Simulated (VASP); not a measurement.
Input of a VASP 6.6.1 run:

Contents of INCAR:

```
SYSTEM = Si3P4
  PREC = Accurate
  ENCUT = 500
  EDIFF = 1E-7
  ISMEAR = 0
  SIGMA = 0.1
  LREAL = .False.
  LASPH = .True.
  NELM = 120
  ALGO = Normal
  ISIF = 3
  LWAVE = .False.
  LCHARG = .False.
  GGA = PE
  IBRION = 2
  NSW = 100
  EDIFFG = -0.01
  GGA_COMPAT = .False.
  NELMIN = 4
```

File KPOINTS:

```
regular mesh
0
Gamma
  8 8 8
  0 0 0
```

File POSCAR:

```
Si3P4
1.0
   -4.0481582912      4.0481582912      4.0481582912
    4.0481582912     -4.0481582912      4.0481582912
    4.0481582912      4.0481582912     -4.0481582912
Si P
6 8
Direct
    0.2500000000      0.1250000000      0.8750000000
    0.8750000000      0.2500000000      0.1250000000
    0.7500000000      0.3750000000      0.6250000000
    0.6250000000      0.7500000000      0.3750000000
    0.1250000000      0.8750000000      0.2500000000
    0.3750000000      0.6250000000      0.7500000000
    0.4913044646      0.4913044646      0.4913044646
    0.5086955354      0.5000000000      0.0000000000
    0.5000000000      0.0000000000      0.0086955354
    0.0000000000      0.5086955354      0.5000000000
    0.0086955354      0.5000000000      0.0000000000
    0.9913044646      0.9913044646      0.9913044646
    0.0000000000      0.0086955354      0.5000000000
    0.5000000000      0.0000000000      0.5086955354
```

Potentials or basis: VASP PAW PBE potentials, release 64 (Si, P).

Command:

```bash
$ cat potpaw_PBE.64/Si/POTCAR potpaw_PBE.64/P/POTCAR > POTCAR
$ mpirun -np 1 vasp_std > vasp.out
```

(1) Predict the space group after relaxing (to 0.1 Å).

(2) What does it give for the band gap on the k mesh?

(3) Predict the relaxed cell.

(4) Estimate the relaxed volume.

Answers

(1) I-43d (No. 220).

(2) zero (bands 32 and 33 overlap by 0.18 eV).

(3) a = 6.997 Å, b = 6.997 Å, c = 6.997 Å, α = 109.47°, β = 109.47°, γ = 109.47°.

(4) 18.83 Å³/atom.

Caveat: semilocal functionals underestimate gaps, and a narrow one can read as zero.

Cost: the PBE cell relaxation behind this (14 atoms in its input) took 30 min of wall time on one MPI rank of AMD EPYC 9755. The host was shared with other jobs.
